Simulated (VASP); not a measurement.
# Zr3P2 (P6/mmm) in VASP: single point with PBE

Aim: the single point of Zr3P2 with PBE.

Everything below comes from runs of VASP 6.6.1. Logs are shortened: lines on timing, memory, paths and dates and some standing lists are left out, and cuts for length are marked.

## (1) The cell of the first run

It takes space group P6/mmm (No. 191, hexagonal). The conventional cell has a = 5.599 Å, b = 5.599 Å, c = 4.441 Å, α = 90.00°, β = 90.00°, γ = 120.00°. Zr (site symmetry mmm) has 6 P at 2.80 to 3.57 Å and 4 Zr at 2.80 Å within 3.7 Å. Within 2.9 Å of P (site symmetry 6/mmm) lie 2 P at 2.22 Å and 6 Zr at 2.80 Å. P (site symmetry 6/mmm) has 2 P at 2.22 Å within 2.9 Å.

## (2) Single point, PBE

File POSCAR:

```
Zr3P2
1.0
    5.5988502024      0.0000000000      0.0000000000
   -2.7994251012      4.8487465073      0.0000000000
    0.0000000000      0.0000000000      4.4409692048
Zr P
3 2
Direct
    0.5000000000      0.0000000000      0.5000000000
    0.0000000000      0.5000000000      0.5000000000
    0.5000000000      0.5000000000      0.5000000000
    0.0000000000      0.0000000000      0.5000000000
    0.0000000000      0.0000000000      0.0000000000
```

File INCAR.step1:

```
SYSTEM = Zr3P2
  PREC = Accurate
  ENCUT = 520
  EDIFF = 1E-6
  ISMEAR = 0
  SIGMA = 0.1
  LREAL = .False.
  LASPH = .True.
  NELM = 60
  ALGO = Fast
  ISIF = 2
  LWAVE = .False.
  LCHARG = .True.
  LMAXMIX = 4
  GGA = PE
  NBANDS = 31
```

File KPOINTS.step1:

```
Automatic mesh
0
Gamma
  12 12 10
  0 0 0
```

File INCAR.step2:

```
SYSTEM = Zr3P2
  PREC = Accurate
  ENCUT = 520
  EDIFF = 1E-6
  ISMEAR = -5
  SIGMA = 0.1
  LREAL = .False.
  LASPH = .True.
  NELM = 60
  ALGO = Fast
  ISIF = 2
  LWAVE = .False.
  LCHARG = .False.
  LMAXMIX = 4
  GGA = PE
  LORBIT = 10
  NEDOS = 2001
  ICHARG = 11
```

File KPOINTS.step2:

```
Automatic mesh
0
Gamma
  18 18 15
  0 0 0
```

Potentials or basis: VASP PAW PBE potentials, release 64 (Zr_sv, P).

Command:

```console
$ cat potpaw_PBE.64/Zr_sv/POTCAR potpaw_PBE.64/P/POTCAR > POTCAR
$ cp INCAR.step1 INCAR
$ cp KPOINTS.step1 KPOINTS
$ mpirun -np 1 vasp_std > vasp.out
$ cp INCAR.step2 INCAR
$ cp KPOINTS.step2 KPOINTS
$ mpirun -np 1 vasp_std > vasp.out
```

OUTCAR:

```text
SYSTEM = Zr3P2
   PREC = Accurate
   ENCUT = 520
   EDIFF = 1E-6
   ISMEAR = -5
   LREAL = .False.
   LASPH = .True.
   NELM = 60
   ISIF = 2
   GGA = PE
   LORBIT = 10
   ICHARG = 11

 ion  position               nearest neighbor table
   1  0.500  0.000  0.500-   4 2.80   4 2.80   2 2.80   3 2.80   3 2.80   2 2.80
   2  0.000  0.500  0.500-   3 2.80   3 2.80   4 2.80   4 2.80   1 2.80   1 2.80
   3  0.500  0.500  0.500-   2 2.80   2 2.80   4 2.80   1 2.80   1 2.80   4 2.80
   4  0.000  0.000  0.500-   5 2.22   5 2.22   1 2.80   1 2.80   3 2.80   2 2.80   2 2.80   3 2.80

   5  0.000  0.000  0.000-   4 2.22   4 2.22

  LATTYP: Found a hexagonal cell.
 ALAT       =     5.5988502024
 C/A-ratio  =     0.7931930743

  Lattice vectors:

 A1 = (   5.5988502024,   0.0000000000,   0.0000000000)
 A2 = (  -2.7994251012,   4.8487465073,   0.0000000000)
 A3 = (   0.0000000000,   0.0000000000,   4.4409692048)

Analysis of symmetry for initial positions (statically):
=====================================================================
 Subroutine PRICEL returns:
 Original cell was already a primitive cell.

 Routine SETGRP: Setting up the symmetry group for a
 hexagonal supercell.

 Subroutine GETGRP returns: Found 24 space group operations
 (whereof 24 operations were pure point group operations)
 out of a pool of 24 trial point group operations.

The static configuration has the point symmetry D_6h.

Analysis of symmetry for dynamics (positions and initial velocities):
=====================================================================
 Subroutine PRICEL returns:
 Original cell was already a primitive cell.

 Routine SETGRP: Setting up the symmetry group for a
 hexagonal supercell.

 Subroutine GETGRP returns: Found 24 space group operations
 (whereof 24 operations were pure point group operations)
 out of a pool of 24 trial point group operations.

The dynamic configuration has the point symmetry D_6h.

 Subroutine INISYM returns: Found 24 space group operations
 (whereof 24 operations are pure point group operations),
 and found     1 'primitive' translations

----------------------------------------------------------------------------------------

                                     Primitive cell

  volume of cell :     120.5608

  direct lattice vectors                    reciprocal lattice vectors
     5.598850202  0.000000000  0.000000000     0.178608101  0.103119435  0.000000000
    -2.799425101  4.848746507  0.000000000     0.000000000  0.206238870  0.000000000
     0.000000000  0.000000000  4.440969205     0.000000000  0.000000000  0.225176072

  length of vectors
     5.598850202  5.598850202  4.440969205     0.206238870  0.206238870  0.225176072

  position of ions in fractional coordinates (direct lattice)
     0.500000000  0.000000000  0.500000000
     0.000000000  0.500000000  0.500000000
     0.500000000  0.500000000  0.500000000
     0.000000000  0.000000000  0.500000000
     0.000000000  0.000000000  0.000000000

  ion indices of the primitive-cell ions
   primitive index   ion index
                 1           1
                 2           2
                 3           3
                 4           4
                 5           5

----------------------------------------------------------------------------------------

 KPOINTS: Automatic mesh

Automatic generation of k-mesh.
 Grid dimensions read from file:
 generate k-points for:   18   18   15

 Generating k-lattice:

  Cartesian coordinates                     Fractional coordinates (reciprocal lattice)
     0.009922672  0.005728857  0.000000000     0.055555556 -0.000000000  0.000000000
     0.000000000  0.011457715  0.000000000     0.000000000  0.055555556  0.000000000
     0.000000000  0.000000000  0.015011738     0.000000000  0.000000000  0.066666667

  Length of vectors
     0.011457715  0.011457715  0.015011738

  Shift w.r.t. Gamma in fractional coordinates (k-lattice)
     0.000000000  0.000000000  0.000000000

 TETIRR: Found   4782 inequivalent tetrahedra from    29160

 Subroutine IBZKPT returns following result:
 ===========================================

 Found    296 irreducible k-points:

 Following reciprocal coordinates:
            Coordinates               Weight
  0.000000  0.000000  0.000000      1.000000
  0.055556  0.000000  0.000000      6.000000
  0.111111  0.000000  0.000000      6.000000
  0.166667  0.000000  0.000000      6.000000
  0.222222  0.000000  0.000000      6.000000
  0.277778  0.000000  0.000000      6.000000
[... 16 lines left out ...]
  0.333333  0.111111  0.000000     12.000000
  0.388889  0.111111  0.000000     12.000000
 [... further k-points ...]
   k-points           NKPTS =    296   k-points in BZ     NKDIM =    296   number of bands    NBANDS=     27
   number of dos      NEDOS =   2001   number of ions     NIONS =      5
   total plane-waves  NPLWV =  63504
   dimension x,y,z NGX =    42 NGY =   42 NGZ =   36
   dimension x,y,z NGXF=    84 NGYF=   84 NGZF=   72
   ions per type =               3   2
   NGX,Y,Z   is equivalent  to a cutoff of  12.47, 12.47, 13.48 a.u.
   NGXF,Y,Z  is equivalent  to a cutoff of  24.94, 24.94, 26.95 a.u.
 SYSTEM =  Zr3P2
   PREC   = accura    normal or accurate (medium, high low for compatibility)
   ISTART =      0    job   : 0-new  1-cont  2-samecut
   ICHARG =     11    charge: 1-file 2-atom 10-const
   ISPIN  =      1    spin polarized calculation?
   LNONCOLLINEAR =      F non collinear calculations
   LSORBIT =      F    spin-orbit coupling
   LASPH  =      T    aspherical Exc in radial PAW
   ENCUT  =  520.0 eV  38.22 Ry    6.18 a.u.  10.41 10.41  8.26*2*pi/ulx,y,z
   NELM   =     60;   NELMIN=  2; NELMDL=  0     # of ELM steps
   EDIFF  = 0.1E-05   stopping-criterion for ELM
   LREAL  =      F    real-space projection
   EDIFFG = 0.1E-04   stopping-criterion for IOM
   NSW    =      0    number of steps for IOM
   IBRION =     -1    ionic relax: 0-MD 1-quasi-New 2-CG
   NFREE  =      0    steps in history (QN), initial steepest desc. (CG)
   ISIF   =      2    stress and relaxation
   ISYM   =      2    0-nonsym 1-usesym 2-fastsym
   POTIM  = 0.5000    time-step for ionic-motion
   TEBEG  =    0.0;   TEEND  =   0.0 temperature during run
   PSTRESS=    0.0 pullay stress
   NELECT =      46.0000    total number of electrons
   NUPDOWN=      -1.0000    fix difference up-down
   EMIN   =  10.00;   EMAX   =-10.00  energy-range for DOS
   EFERMI =   0.00;   METHOD = LEGACY
   ISMEAR =    -5;   SIGMA  =   0.10  broadening in eV -4-tet -1-fermi 0-gaus
   EFERMI_NEDOS =   21; number of points for ismear=-14 and -15
   IALGO  =     68    algorithm
   IMIX   =      4    mixing-type and parameters
     AMIX     =   0.40;   BMIX     =  1.00
     AMIX_MAG =   1.60;   BMIX_MAG =  1.00
  volume/ion in A,a.u.               =      24.11       162.72
  Fermi-wavevector in a.u.,A,eV,Ry     =   1.187386  2.243835 19.182671  1.409887
  Thomas-Fermi vector in A             =   2.323539
   LORBIT       =     10    0 simple, 1 ext, 2 COOP (PROOUT), +10 PAW based schemes
   GGA     = PE    functional components
   LHFCALC =     F    Hartree Fock is set to
   AEXX    =    0.0000 exact exchange contribution
   IVDW    =     0    specifies the selected vdW correction
   LEPSILON=     F    determine dielectric tensor
   LRPA    =     F    only Hartree local field effects (RPA)
 non-spin polarized calculation
 RMM-DIIS sequential band-by-band and
 Fermi weights with tetrahedron method with Bloechl corrections
  energy-cutoff  :      520.00
  volume of cell :      120.56
 maximum number of plane-waves:      3287
 NGX is ok and might be reduce to    42

 number of electron      46.0000003 magnetization

 Free energy of the ion-electron system (eV)
  ---------------------------------------------------
  ext. energy  EPLUGINS =         0.00000000
  ---------------------------------------------------
  free energy    TOTEN  =       -33.88352619 eV

  energy without entropy =      -33.88352619  energy(sigma->0) =      -33.88352619

 E-fermi :   7.0668     XC(G=0):  -9.9523

 val. band max:        7.1224122414   @ k =   0.5000   0.0000   0.2667
 cond. band min:       7.0123244249   @ k =   0.3333   0.3333   0.0667
 fundamental gap:     -0.1100878165
 Fermi energy:         7.0667827598

 k-point     1 :       0.0000    0.0000    0.0000
  band No.  band energies     occupation
      1     -42.0394      2.00000
      2     -41.7260      2.00000
      3     -41.7260      2.00000
      4     -21.0290      2.00000
      5     -20.4515      2.00000
      6     -20.4515      2.00000
[... 19 lines left out ...]
     26       7.9987      0.00000
     27       8.0073      0.00000

 k-point     2 :       0.0556    0.0000    0.0000
  band No.  band energies     occupation
      1     -42.0374      2.00000
      2     -41.7282      2.00000
      3     -41.7260      2.00000
      4     -21.0180      2.00000
      5     -20.4501      2.00000
      6     -20.4436      2.00000
[... 19 lines left out ...]
     26       7.8089      0.00000
     27       8.0861      0.00000

 k-point     3 :       0.1111    0.0000    0.0000
  band No.  band energies     occupation
      1     -42.0313      2.00000
      2     -41.7347      2.00000
      3     -41.7261      2.00000
      4     -20.9857      2.00000
      5     -20.4454      2.00000
      6     -20.4201      2.00000
[... 594 lines left out ...]
      1     -41.9520      2.00000
      2     -41.8180      2.00000
      3     -41.7265      2.00000
      4     -20.6521      2.00000
      5     -20.2886      2.00000
      6     -20.1417      2.00000
[... 19 lines left out ...]
     26       7.4398      0.00000
     27       8.5824      0.00000

 k-point    24 :       0.3889    0.1111    0.0000
  band No.  band energies     occupation
      1     -41.9373      2.00000
      2     -41.8332      2.00000
      3     -41.7265      2.00000
      4     -20.6246      2.00000
      5     -20.1945      2.00000
      6     -20.1279      2.00000
[... 19 lines left out ...]
     26       7.7311      0.00000
     27       7.9181      0.00000

 [... further k-points ...]
[... 5 lines left out ...]
  --------------------------------------------------------------------------------------
  -------------------------------------------------------------------------------------
  Total       -0.0203908     -0.0203908      0.5824964      0.0000000     -0.0000000      0.0000000
  in kB       -0.2709808     -0.2709808      7.7410123      0.0000000     -0.0000000      0.0000000
  external PRESSURE =       2.3996835 kB  Pullay stress =       0.0000000 kB

 VOLUME and BASIS-vectors are now :
 -----------------------------------------------------------------------------
  energy-cutoff  :      520.00
  volume of cell :      120.56
      direct lattice vectors                 reciprocal lattice vectors
     5.598850202  0.000000000  0.000000000     0.178608101  0.103119435  0.000000000
    -2.799425101  4.848746507  0.000000000     0.000000000  0.206238870  0.000000000
     0.000000000  0.000000000  4.440969205     0.000000000  0.000000000  0.225176072

 POSITION                                       TOTAL-FORCE (eV/Angst)
 -----------------------------------------------------------------------------------
      2.79943      0.00000      2.22048        -0.000000      0.000000      0.000000
     -1.39971      2.42437      2.22048        -0.000000      0.000000      0.000000
      1.39971      2.42437      2.22048         0.000000      0.000000      0.000000
      0.00000      0.00000      2.22048        -0.000000      0.000000      0.000000
      0.00000      0.00000      0.00000        -0.000000      0.000000      0.000000
 -----------------------------------------------------------------------------------
    total drift:                                0.000000     -0.000000     -0.000000

  FREE ENERGIE OF THE ION-ELECTRON SYSTEM (eV)
  ---------------------------------------------------
  free  energy   TOTEN  =       -33.8835261875 eV

  energy  without entropy=      -33.8835261875  energy(sigma->0) =      -33.88352619

 total charge

# of ion       s       p       d       tot
------------------------------------------
    1        2.201   5.927   1.872  10.001
    2        2.201   5.927   1.872  10.001
    3        2.201   5.927   1.872  10.001
    4        1.033   1.461   0.000   2.493
    5        1.122   1.272   0.000   2.394
--------------------------------------------------
tot          8.757  20.515   5.617  34.889
```

Wall time 62 min (1 thread of Oxide Virtual Turin-like, shared host); peak memory 0.78 GiB.

Results:

| Quantity | Value |
| --- | --- |
| Valence electrons inside the program's atomic spheres | Zr 10.00; P 2.49, 2.39 |
